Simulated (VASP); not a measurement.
# Ti11VO24 (a cell with a defect) in VASP: notebook, part 2 of 2

VASP 6.6.1. Earlier steps stand in the parts before.

## (3) Relaxation of the atoms, PBE

The input, INCAR:

```
SYSTEM = Ti11VO24
ALGO = Normal
EDIFF = 1E-6
EDIFFG = -0.02
ENCUT = 520
GGA = PE
IBRION = 2
ISIF = 2
ISMEAR = -1
LASPH = .TRUE.
LCHARG = .FALSE.
LREAL = Auto
LUSENCCL = .FALSE.
LWAVE = .FALSE.
NELECT = 288.0
NELM = 60
NSW = 70
PREC = Accurate
SIGMA = 0.01
```

The input, KPOINTS:

```
k-points
0
G
  4 4 3
  0 0 0
```

The input, POSCAR:

```
Ti11VO24
1.0
    4.5940000000      4.5940000000      0.0000000000
   -4.5940000000      4.5940000000      0.0000000000
    0.0000000000      0.0000000000      8.8770000000
V Ti O
1 11 24
Direct
    0.0000000000      0.0000000000      0.0000000000
    0.0000000000      0.0000000000      0.3333333333
    0.0000000000      0.0000000000      0.6666666667
    0.5000000000      0.5000000000      0.0000000000
    0.5000000000      0.5000000000      0.3333333333
    0.5000000000      0.5000000000      0.6666666667
    0.5000000000      0.0000000000      0.1666666667
    0.5000000000      0.0000000000      0.5000000000
    0.5000000000      0.0000000000      0.8333333333
    0.0000000000      0.5000000000      0.1666666667
    0.0000000000      0.5000000000      0.5000000000
    0.0000000000      0.5000000000      0.8333333333
    0.3060000000      0.0000000000      0.0000000000
    0.3060000000      0.0000000000      0.3333333333
    0.3060000000      0.0000000000      0.6666666667
    0.8060000000      0.5000000000      0.0000000000
    0.8060000000      0.5000000000      0.3333333333
    0.8060000000      0.5000000000      0.6666666667
    0.5000000000      0.3060000000      0.1666666667
    0.5000000000      0.3060000000      0.5000000000
    0.5000000000      0.3060000000      0.8333333333
    0.0000000000      0.8060000000      0.1666666667
    0.0000000000      0.8060000000      0.5000000000
    0.0000000000      0.8060000000      0.8333333333
    0.6940000000      0.0000000000      0.0000000000
    0.6940000000      0.0000000000      0.3333333333
    0.6940000000      0.0000000000      0.6666666667
    0.1940000000      0.5000000000      0.0000000000
    0.1940000000      0.5000000000      0.3333333333
    0.1940000000      0.5000000000      0.6666666667
    0.5000000000      0.6940000000      0.1666666667
    0.5000000000      0.6940000000      0.5000000000
    0.5000000000      0.6940000000      0.8333333333
    0.0000000000      0.1940000000      0.1666666667
    0.0000000000      0.1940000000      0.5000000000
    0.0000000000      0.1940000000      0.8333333333
```

Potentials or basis: VASP PAW PBE potentials, release 64 (V_sv, Ti_sv, O).

On the command line:

```console
cat potpaw_PBE.64/V_sv/POTCAR potpaw_PBE.64/Ti_sv/POTCAR potpaw_PBE.64/O/POTCAR > POTCAR
mpirun -np 1 vasp_std > vasp.out
```

OUTCAR:

```text
SYSTEM = Ti11VO24
   EDIFF = 1E-6
   EDIFFG = -0.02
   ENCUT = 520
   GGA = PE
   IBRION = 2
   ISIF = 2
   ISMEAR = -1
   LASPH = .TRUE.
   LREAL = Auto
   NELECT = 288.0
   NELM = 60
   NSW = 70
   PREC = Accurate

 ion  position               nearest neighbor table
   1  0.000  0.000  0.000-  22 1.94  24 1.94  34 1.94  36 1.94  13 1.99  25 1.99
   2  0.000  0.000  0.333-  22 1.94  34 1.94  23 1.94  35 1.94  14 1.99  26 1.99
   3  0.000  0.000  0.667-  24 1.94  36 1.94  35 1.94  23 1.94  15 1.99  27 1.99
   4  0.500  0.500  0.000-  19 1.94  21 1.94  31 1.94  33 1.94  16 1.99  28 1.99
   5  0.500  0.500  0.333-  19 1.94  31 1.94  20 1.94  32 1.94  17 1.99  29 1.99
   6  0.500  0.500  0.667-  21 1.94  33 1.94  32 1.94  20 1.94  18 1.99  30 1.99
   7  0.500  0.000  0.167-  14 1.94  26 1.94  25 1.94  13 1.94  19 1.99  31 1.99
   8  0.500  0.000  0.500-  14 1.94  15 1.94  26 1.94  27 1.94  20 1.99  32 1.99
   9  0.500  0.000  0.833-  15 1.94  27 1.94  25 1.94  13 1.94  21 1.99  33 1.99
[... 633 lines left out ...]
  energy without entropy =     -326.81675518  energy(sigma->0) =     -326.81675518

 E-fermi :   5.0110     XC(G=0): -11.3850

 val. band max:        4.7844411782   @ k =   0.0000   0.0000   0.0000
 cond. band min:       5.8359765826   @ k =   0.0000   0.0000   0.0000
 fundamental gap:      1.0515354044
 Fermi energy:         5.0109845028

 k-point     1 :       0.0000    0.0000    0.0000
  band No.  band energies     occupation
      1     -60.7105      2.00000
      2     -52.3209      2.00000
      3     -52.2992      2.00000
      4     -52.1660      2.00000
      5     -52.1573      2.00000
      6     -52.1186      2.00000
[... 2851 lines left out ...]
    155       7.4350      0.00000
    156       7.4669      0.00000
 [bands above 156 left out]

------------------------ aborting loop because EDIFF is reached ----------------------------------------

  FORCE on cell =-STRESS in cart. coord.  units (eV):
  Direction    XX          YY          ZZ          XY          YZ          ZX
  --------------------------------------------------------------------------------------
  -------------------------------------------------------------------------------------
  Total       -1.3122988     -1.3122988     -4.1896065     -1.5371635      0.0000000      0.0000000
  in kB       -5.6113211     -5.6113211    -17.9145383     -6.5728306      0.0000000      0.0000000
  external PRESSURE =      -9.7123935 kB  Pullay stress =       0.0000000 kB
[... 51 lines left out ...]
  FREE ENERGIE OF THE ION-ELECTRON SYSTEM (eV)
  ---------------------------------------------------
  free  energy   TOTEN  =      -326.8167551758 eV

  energy  without entropy=     -326.8167551758  energy(sigma->0) =     -326.81675518

 reached required accuracy - stopping structural energy minimisation
```

CONTCAR:

```text
Ti11VO24
    1.000000000000000
     4.5940000000000003    4.5940000000000003    0.0000000000000000
    -4.5940000000000003    4.5940000000000003    0.0000000000000000
     0.0000000000000000    0.0000000000000000    8.8770000000000007
  V               Ti              O
     1    11    24
Direct
     1.0000000000000000    0.0000000000000000    0.0000000000000000
     1.0000000000000000    0.0000000000000000    0.3343373442104343
     1.0000000000000000    0.0000000000000000    0.6656626557895657
     0.5000000000000000    0.5000000000000000    0.0000000000000000
     0.5000000000000000    0.5000000000000000    0.3328909610621109
     0.5000000000000000    0.5000000000000000    0.6671090389378891
[... 28 lines left out ...]
     0.0000000000000000    0.1940034787925627    0.5000000000000000
     0.0000000000000000    0.1911617266181834    0.8432981575613163

  0.00000000E+00  0.00000000E+00  0.00000000E+00
  0.00000000E+00  0.00000000E+00  0.00000000E+00
  0.00000000E+00  0.00000000E+00  0.00000000E+00
  0.00000000E+00  0.00000000E+00  0.00000000E+00
  0.00000000E+00  0.00000000E+00  0.00000000E+00
  0.00000000E+00  0.00000000E+00  0.00000000E+00
[... 28 lines left out ...]
  0.00000000E+00  0.00000000E+00  0.00000000E+00
  0.00000000E+00  0.00000000E+00  0.00000000E+00
```

Wall time 64 min (1 × NVIDIA H100 80GB with 1 thread of AMD EPYC 7R13 (Zen 3), shared host); peak memory 1.9 GiB.

Results:

| Item | Value |
| --- | --- |
| Free energy | -326.8168 eV |
| Energy gained by relaxing | 13.1 meV/atom |
| Ionic steps | 10 |
| Largest force after relaxing | 0.015 eV/Å |

Forces in eV/Å, atoms in the order of the input:
```
V    0.000  0.000  0.000
Ti   0.000  0.000 -0.004
Ti   0.000  0.000  0.004
Ti   0.000  0.000  0.000
Ti   0.000  0.000  0.004
Ti   0.000  0.000 -0.004
Ti   0.000  0.000  0.003
Ti   0.000  0.000  0.000
Ti   0.000  0.000 -0.003
Ti   0.000  0.000 -0.002
Ti   0.000  0.000  0.000
Ti   0.000  0.000  0.002
O    0.002  0.002  0.000
O    0.004  0.004  0.005
O    0.004  0.004 -0.005
O    0.003  0.003  0.000
O   -0.006 -0.006  0.004
O   -0.006 -0.006 -0.004
O    0.001 -0.001  0.015
O    0.003 -0.003  0.000
O    0.001 -0.001 -0.015
O    0.004 -0.004  0.003
O    0.011 -0.011  0.000
O    0.004 -0.004 -0.003
O   -0.002 -0.002  0.000
O   -0.004 -0.004  0.005
O   -0.004 -0.004 -0.005
O   -0.003 -0.003  0.000
O    0.006  0.006  0.004
O    0.006  0.006 -0.004
O   -0.001  0.001  0.015
O   -0.003  0.003  0.000
O   -0.001  0.001 -0.015
O   -0.004  0.004  0.003
O   -0.011  0.011  0.000
O   -0.004  0.004 -0.003
```

Step by step:
```
step  energy change (eV)  largest force (eV/Å)  pressure (GPa)
   1              0.0000                1.8198           -0.46
   2             -0.2441                1.9003           -0.55
   3             -0.3960                0.7439           -0.78
   4             -0.4395                0.4657           -1.01
   5             -0.4495                0.2918           -0.98
   6             -0.4689                0.1482           -1.08
   7             -0.4693                0.1306           -1.10
   8             -0.4728                0.0404           -1.02
   9             -0.4729                0.0417           -1.01
  10             -0.4734                0.0153           -0.97
```

Final structure:
```
V Ti O
1.0
     4.59400    4.59400    0.00000
    -4.59400    4.59400    0.00000
     0.00000    0.00000    8.87700
V Ti O
1 11 24
Direct
  0.00000 0.00000 0.00000
  0.00000 0.00000 0.33434
  0.00000 0.00000 0.66566
  0.50000 0.50000 0.00000
  0.50000 0.50000 0.33289
  0.50000 0.50000 0.66711
  0.50000 0.00000 0.16709
  0.50000 0.00000 0.50000
  0.50000 0.00000 0.83291
  0.00000 0.50000 0.16559
  0.00000 0.50000 0.50000
  0.00000 0.50000 0.83441
  0.29887 0.00000 0.00000
  0.30236 0.00000 0.33216
  0.30236 0.00000 0.66784
  0.80464 0.50000 0.00000
  0.80571 0.50000 0.33205
  0.80571 0.50000 0.66795
  0.50000 0.30347 0.16647
  0.50000 0.30343 0.50000
  0.50000 0.30347 0.83353
  0.00000 0.80884 0.15670
  0.00000 0.80600 0.50000
  0.00000 0.80884 0.84330
  0.70113 0.00000 0.00000
  0.69764 0.00000 0.33216
  0.69764 0.00000 0.66784
  0.19536 0.50000 0.00000
  0.19429 0.50000 0.33205
  0.19429 0.50000 0.66795
  0.50000 0.69653 0.16647
  0.50000 0.69657 0.50000
  0.50000 0.69653 0.83353
  0.00000 0.19116 0.15670
  0.00000 0.19400 0.50000
  0.00000 0.19116 0.84330
```

Levels at points of the mesh, in eV from the Fermi level:
```
           k point  band 140  band 141  band 142  band 143  band 144  band 145  band 146  band 147  band 148  band 149
(0.00, 0.00, 0.00)     -1.15     -0.93     -0.67     -0.66     -0.23      0.83      1.14      1.26      1.48      1.72
(0.50, 0.00, 0.00)     -0.94     -0.91     -0.88     -0.63     -0.61      0.84      1.04      1.37      1.77      1.81
(0.00, 0.50, 0.00)     -0.92     -0.88     -0.87     -0.70     -0.56      0.95      1.17      1.27      1.58      1.76
(0.50, 0.50, 0.00)     -1.18     -1.08     -0.97     -0.92     -0.89      1.13      1.15      1.19      1.89      2.00
```

Caveat: the cell carries a net charge on a neutralising background, which shifts energy and pressure; the cell is charged against a uniform background, so pressure and absolute levels hang on convention.
